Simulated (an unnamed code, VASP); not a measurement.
Zr2Si2C: VASP beside the unnamed code

```
Zr Si C
1.0
     3.52356    0.00000    0.00000
    -1.76178    3.05149    0.00000
     0.00000    0.00000    7.38737
Zr Si C
2 2 1
Direct
  0.33333 0.66667 0.83241
  0.66667 0.33333 0.16759
  0.33333 0.66667 0.42509
  0.66667 0.33333 0.57491
  0.00000 0.00000 0.00000
```

Change from the starting cell: species swapped into the BaMg2Sb2 type (P-3m1, No. 164).

Alike in both runs: task single point; functional PBE; k mesh 6 × 6 × 4; occupations gaussian, width 0.1 eV; collinear spin.

```csv
,VASP,unnamed code
version,VASP 6.6.1,unnamed code
potentials or method,"VASP PAW PBE potentials, release 64 (Zr_sv, Si, C)","scalar-relativistic, plane waves, PAW"
plane-wave cutoff (eV),520,420
valence electrons in the cell,36,36
```

VASP gave:

| Quantity | Value |
| --- | --- |
| gap on the k mesh at the Fermi level (eV) | none |
| pressure (GPa) | 0.1 |
| traceless stress, the component that is largest in VASP (GPa) | 0.30 |
| rms of the force components (eV/Å) | 0.006 |
| net moment per atom (μB) | 0.00 |

Which values does the unnamed code return?

gap on the k mesh at the Fermi level (eV): none; pressure (GPa): 0.1; traceless stress, the component that is largest in VASP (GPa): 0.30; rms of the force components (eV/Å): 0.012; net moment per atom (μB): 0.00.

Atom by atom the forces differ by 0.007 eV/Å (rms over components). A gap of «none» marks a metal or a gap that the smearing closes. The unnamed code's warnings: seeded moment not kept.

Time and hardware:

- unnamed code: 4.1 s of wall time on 1 thread of an AMD EPYC 9R45 (Zen 5), started by `dft run input.yaml --threads 1 --pin off --max-ram 2560MiB --backend cpu --events-out ev --progress --plain --runs-dir out`.

Each time is that of a single run on a host shared with other jobs, which can slow it. A run may also have computed things that aren't shown. The unnamed code was a development build.
